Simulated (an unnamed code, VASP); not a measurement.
# Two plane-wave programs on EuS

```
Eu S
1.0
     0.00000    2.97850    2.97850
     2.97850    0.00000    2.97850
     2.97850    2.97850    0.00000
Eu S
1 1
Cartesian
  2.9785 2.9785 2.9785
  0.0000 0.0000 0.0000
```

Alike in both runs: task single point; functional r2SCAN; dispersion rVV10; k mesh 8 × 8 × 8; occupations gaussian, width 0.05 eV; collinear spin; Hubbard terms Eu f U = 4.0 eV.

|  | VASP | unnamed code |
| --- | --- | --- |
| version | VASP 6.6.1 | unnamed code |
| potentials or method | VASP PAW PBE potentials, release 64 (Eu, S) | scalar-relativistic, plane waves, PAW |
| plane-wave cutoff (eV) | 800 | 500 |
| valence electrons in the cell | 23 | 23 |

|  | VASP | unnamed code | unnamed code less VASP |
| --- | --- | --- | --- |
| gap on the k mesh at the Fermi level (eV) | 0.09 | 0.45 | +0.352 |
| least direct gap on the mesh (eV) | 0.30 | 0.74 | +0.436 |
| pressure (GPa) | -0.9 | -0.9 | -0.04 |
| net moment per atom (μB) | 3.50 | 3.50 | 0.000 |
| size of the moment on the site where the two differ most (μB) | 6.62 | 6.88 | +0.262 |

VASP's potentials were made for PBE, not for r2SCAN. Site moments also hang on the region over which each program counts them. The programs project onto different local orbitals, so the same U acts differently, and such runs can settle in different states. The unnamed code's warnings: stability check not made.

Spin-orbit coupling is off throughout.

Run times:

|  | VASP | unnamed code |
| --- | --- | --- |
| wall time | not given | 3.7 s |
| run on | 1 core | 4 threads |
| processor | AMD EPYC 9755 | Intel Xeon Platinum 8488C (Sapphire Rapids) |
| launch command | `mpirun -np 1 vasp_std > vasp.out` | `dft run input.yaml --threads 4 --pin off --max-ram 6144MiB --backend cpu --events-out ev --progress --plain --runs-dir out` |

Each run was timed once on a shared host, so it is rough. A time includes anything else that the run computed. The unnamed code was a development build.
